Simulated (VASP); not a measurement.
Write the native input for VASP 6.6.1 that does the following.

| Item | Value |
| --- | --- |
| Task | single point |
| Functional | PBE |
| Potentials or basis | VASP PAW PBE potentials, release 64 (La, B) |
| Cutoff | 500 eV |
| k mesh | 7 × 7 × 7 |
| Occupations | gaussian, width 0.1 eV |
| Spin | no spin polarisation |
| Dipole correction | no |
| Further INCAR settings | ALGO = Normal; EDIFF = 1e-06; NBANDS = 24 |

The structure of LaB6 lies in POSCAR:

```
LaB6
1.0
    4.1290998305      0.0000000000      0.0000000000
    0.0000000000      4.1290998305      0.0000000000
    0.0000000000      0.0000000000      4.1290998305
La B
1 6
Direct
    0.0000000000      0.0000000000      0.0000000000
    0.1975000000      0.5000000000      0.5000000000
    0.5000000000      0.1975000000      0.5000000000
    0.8025000000      0.5000000000      0.5000000000
    0.5000000000      0.8025000000      0.5000000000
    0.5000000000      0.5000000000      0.1975000000
    0.5000000000      0.5000000000      0.8025000000
```

These files were run (other wordings do the same):

INCAR

```
SYSTEM = LaB6
  ALGO = Normal
  EDIFF = 1E-6
  ENCUT = 500
  GGA = PE
  GGA_COMPAT = .FALSE.
  ISIF = 2
  ISMEAR = 0
  LASPH = .TRUE.
  LCHARG = .FALSE.
  LMAXMIX = 6
  LREAL = .FALSE.
  LWAVE = .FALSE.
  NBANDS = 24
  NELM = 200
  PREC = Accurate
  SIGMA = 0.1
```

KPOINTS

```
k-points
0
G
  7 7 7
  0 0 0
```

Potentials or basis: VASP PAW PBE potentials, release 64 (La, B).

Launch:

```sh
$ cat potpaw_PBE.64/La/POTCAR potpaw_PBE.64/B/POTCAR > POTCAR
$ mpirun -np 1 vasp_std > vasp.out
```

It gave:

```yaml
Pressure: 3.0 GPa
Largest_force: 0.529 eV/Å
Band_gap_on_the_k_mesh: zero (an odd number of electrons rules out a gap without spin polarisation)
```

Caveat: the cell stands under pressure; spin-orbit coupling is left out, which moves the levels of the heavy elements; an odd number of electrons without spin polarisation forces a metal; a magnetic or distorted state may lie lower.

It took 48 s on 1 thread of Intel Xeon 8481C, on a shared host, peak memory 0.19 GiB.
